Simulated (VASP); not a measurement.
Input of a VASP 6.6.1 run:

Contents of INCAR:

```
PREC     = Accurate       # precision mode
ENCUT    = 500            # plane-wave cutoff, eV
EDIFF    = 1E-6           # SCF threshold, eV
ISMEAR   = -1             # smearing method
SIGMA    = 0.05           # smearing width, eV
LREAL    = F              # projectors in reciprocal space
LASPH    = T              # aspherical terms in the spheres
NELM     = 120            # most SCF steps
ALGO     = Normal         # electronic algorithm
ISIF     = 2              # what is computed and relaxed
LWAVE    = F              # write WAVECAR
LCHARG   = F              # write CHGCAR
GGA      = PS             # functional
NBANDS   = 36             # bands
GGA_COMPAT= F
```

File KPOINTS:

```
Automatic mesh
0
Gamma
  5 5 5
```

File POSCAR:

```
GaGe3
1.0
    4.2356813400      0.0000000000      0.0000000000
    0.0000000000      4.2356813400      0.0000000000
    0.0000000000      0.0000000000      4.2784660000
Ge Ga
3 1
Direct
    0.5000000000      0.5000000000      0.0000000000
    0.5000000000      0.0000000000      0.5000000000
    0.0000000000      0.5000000000      0.5000000000
    0.0000000000      0.0000000000      0.0000000000
```

Potentials or basis: VASP PAW PBE potentials, release 64 (Ge_d, Ga_d).

The run is started by

```sh
$ cat potpaw_PBE.64/Ge_d/POTCAR potpaw_PBE.64/Ga_d/POTCAR > POTCAR
$ mpirun -np 1 vasp_std > vasp.out
```

Task: Estimate the pressure.

Result: -2.7 GPa.

Task: What does it give for the band gap on the k mesh?

Result: Zero (an odd number of electrons rules out a gap without spin polarisation).

Stress tensor (GPa, compression positive):
```
-2.65  0.00  0.00
 0.00 -2.65  0.00
 0.00  0.00 -2.87
```

Caveat: the PAW data sets were made with another functional, which shifts forces and pressure a little; an odd number of electrons without spin polarisation forces a metal; a magnetic or distorted state may lie lower.

Run time: the PBEsol single point behind this (4 atoms in its input) took 30 s of wall time on one MPI rank of Intel Xeon (Emerald Rapids). The host was shared with other jobs.
